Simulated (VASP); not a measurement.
A run of VASP 6.6.1 is set up as follows.

The input POSCAR:

```
Cr
1.0
   -1.4429566865      1.4429566865      1.4429566865
    1.4429566865     -1.4429566865      1.4429566865
    1.4429566865      1.4429566865     -1.4429566865
Cr
1
Direct
    0.0000000000      0.0000000000      0.0000000000
```

File INCAR.step1:

```
SYSTEM = Cr
PREC = Accurate
ENCUT = 550
ISMEAR = -1
SIGMA = 0.1
LREAL = .FALSE.
LASPH = .TRUE.
NELM = 120
NBANDS = 12
GGA = PE
ALGO = Normal
EDIFF = 1E-5
LWAVE = .TRUE.
LCHARG = .FALSE.
GGA_COMPAT = .FALSE.
```

INCAR.step2

```
SYSTEM = Cr
PREC = Accurate
ENCUT = 550
EDIFF = 1E-6
ISMEAR = -1
SIGMA = 0.1
LREAL = .FALSE.
LASPH = .TRUE.
NELM = 120
ALGO = Normal
ISIF = 2
LWAVE = .FALSE.
LCHARG = .FALSE.
METAGGA = R2SCAN
LMIXTAU = .TRUE.
NBANDS = 12
ISTART = 1
GGA_COMPAT = .FALSE.
```

The input KPOINTS:

```
regular mesh
0
G
  17 17 17
  0 0 0
```

Potentials or basis: VASP PAW PBE potentials, release 64 (Cr_pv).

The run is started by

```console
$ cat potpaw_PBE.64/Cr_pv/POTCAR > POTCAR
$ cp INCAR.step1 INCAR
$ mpirun -np 1 vasp_std > vasp.out
$ cp INCAR.step2 INCAR
$ mpirun -np 1 vasp_std > vasp.out
```

(1) What does it give for the pressure?

(2) Estimate the band gap on the k mesh.

Answers

(1) -14.1 GPa.

(2) zero (band 6 reaches 12.61 eV, above the bottom of band 7 at 9.44 eV).

Caveat: the PAW data sets were made with another functional, which shifts forces and pressure a little; the run has no spin polarisation.

Time and hardware: the r2SCAN single point behind this needed 2.1 min of wall time on one MPI rank of Intel Xeon 8259CL. The host was shared, so the time is rough.
